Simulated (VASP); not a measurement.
Input of a VASP 6.6.1 run:

File INCAR:

```
PREC     = Accurate       # precision mode
ENCUT    = 600            # plane-wave cutoff, eV
EDIFF    = 1E-6           # SCF threshold, eV
ISMEAR   = 0              # smearing method
SIGMA    = 0.15           # smearing width, eV
LREAL    = F              # projectors in reciprocal space
LASPH    = T              # aspherical terms in the spheres
NELM     = 200            # most SCF steps
ALGO     = Normal         # electronic algorithm
ISIF     = 2              # what is computed and relaxed
LWAVE    = F              # write WAVECAR
LCHARG   = T              # write CHGCAR
GGA      = PE             # functional
LELF     = T              # ELF
LVHAR    = T            
NBANDS   = 27             # bands
GGA_COMPAT= F            
LMAXMIX  = 6              # l up to which the mixer works
```

The input KPOINTS:

```
Automatic mesh
0
Gamma
  4 4 2
```

Contents of POSCAR:

```
Tb2GeO
1.0
    3.5025156175      0.0000000028      0.0000000000
   -1.7512578111      3.0332675005      0.0000000000
    0.0000000000      0.0000000000      7.2194808339
Tb Ge O
2 1 1
Direct
    0.6666666667      0.3333333333      0.6914563874
    0.3333333333      0.6666666667      0.3085436126
    0.0000000000      0.0000000000      0.0000000000
    0.0000000000      0.0000000000      0.5000000000
```

Potentials or basis: VASP PAW PBE potentials, release 64 (Tb_3, Ge_d, O), 4f in core.

Command:

```console
$ cat potpaw_PBE.64/Tb_3/POTCAR potpaw_PBE.64/Ge_d/POTCAR potpaw_PBE.64/O/POTCAR > POTCAR
$ mpirun -np 1 vasp_std > vasp.out
```

What does it give for the pressure?

0.3 GPa.

What does it give for the band gap on the k mesh?

Zero (bands 19 and 20 overlap by 1.29 eV).

Estimate the largest force.

0.028 eV/Å.

Forces in eV/Å, atoms in the order of the input:
```
Tb   0.000  0.000  0.028
Tb   0.000  0.000 -0.028
Ge   0.000  0.000  0.000
O    0.000  0.000  0.000
```

Caveat: the k points lie up to 0.52 Å⁻¹ apart, too coarse for converged energies and pressures of a metal; spin-orbit coupling is left out, which moves the levels of the heavy elements; the 4f electrons are frozen in the core, so they carry no moment and show no levels; the run has no spin polarisation. With open d or f shells a metallic result of PBE can be an artefact of self-interaction; +U or a hybrid may open a gap.

The PBE single point behind this (4 atoms in its input) took 11 s on one MPI rank of Intel Xeon 6975P-C (Granite Rapids). The host was shared, so the time is rough.
